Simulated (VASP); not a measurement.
# Hf2Si: single point with PBEsol

Hf2Si:

```
Hf Si
1.0
    -3.25584    3.26711    2.58180
     3.26967   -3.30366    2.64569
     3.22887    3.27669   -2.62815
Hf Si
4 2
Direct
  0.83758 0.64776 0.50120
  0.34445 0.83546 0.18105
  0.16116 0.34470 0.49634
  0.64501 0.15856 0.80486
  0.76100 0.76283 0.01355
  0.25702 0.25213 0.99144
```

| Item | Value |
| --- | --- |
| Program | VASP 6.6.1 |
| Task | single point |
| Functional | PBEsol |
| Potentials or basis | VASP PAW PBE potentials, release 64 (Hf_pv, Si) |
| Cutoff | 520 eV |
| k mesh | 4 × 4 × 4 |
| Occupations | gaussian, width 0.1 eV |
| Spin | no spin polarisation |
| Dipole correction | no |
| Further INCAR settings | ALGO = Fast; EDIFF = 1e-06; NBANDS = 33 |

```
Pressure               : -2.7 GPa
Largest force          : 1.092 eV/Å
Band gap on the k mesh : zero (bands 24 and 25 overlap by 0.43 eV)
```

Forces on the atoms (eV/Å):
```
Hf   0.048 -0.129  0.309
Hf   0.415 -0.510  0.043
Hf   0.193  0.114  0.027
Hf  -0.492  0.956  0.189
Si  -0.613 -0.383  0.005
Si   0.448 -0.048 -0.573
```

Stress tensor (GPa, compression positive):
```
-0.35  0.80 -1.02
 0.80 -3.88  2.07
-1.02  2.07 -3.90
```

Levels at points of the mesh, in eV from the Fermi level:
```
           k point  band 20  band 21  band 22  band 23  band 24  band 25  band 26  band 27  band 28  band 29
(0.00, 0.00, 0.00)    -1.37    -1.21    -1.12    -0.99    -0.75     1.84     2.06     2.28     2.54     2.59
(0.50, 0.00, 0.00)    -0.97    -0.75    -0.67    -0.53    -0.46     0.18     0.31     2.03     2.16     3.25
(0.00, 0.50, 0.00)    -0.94    -0.65    -0.63    -0.43    -0.42     0.20     0.31     1.87     2.07     3.20
(0.50, 0.50, 0.00)    -2.04    -1.30    -1.02    -0.65    -0.29     1.19     1.62     1.68     2.18     2.99
(0.00, 0.00, 0.50)    -2.05    -1.35    -1.02    -0.64    -0.31     1.29     1.45     1.66     2.27     2.94
(0.50, 0.00, 0.50)    -0.96    -0.68    -0.66    -0.48    -0.37     0.05     0.24     2.12     2.14     3.23
(0.00, 0.50, 0.50)    -1.07    -0.66    -0.60    -0.53    -0.44     0.33     0.43     1.78     1.89     3.21
(0.50, 0.50, 0.50)    -1.91    -0.81    -0.36     0.08     0.33     0.41     0.59     1.41     1.48     1.81
```

It took 82 s on 1 thread of Intel(R) Xeon(R) 6975P-C (Granite Rapids) (shared host), peak memory 0.3 GiB.

Caveat: the k points lie up to 0.38 Å⁻¹ apart; the PAW data sets were made with another functional, which shifts forces and pressure a little; spin-orbit coupling is left out, which moves the levels of the heavy elements.
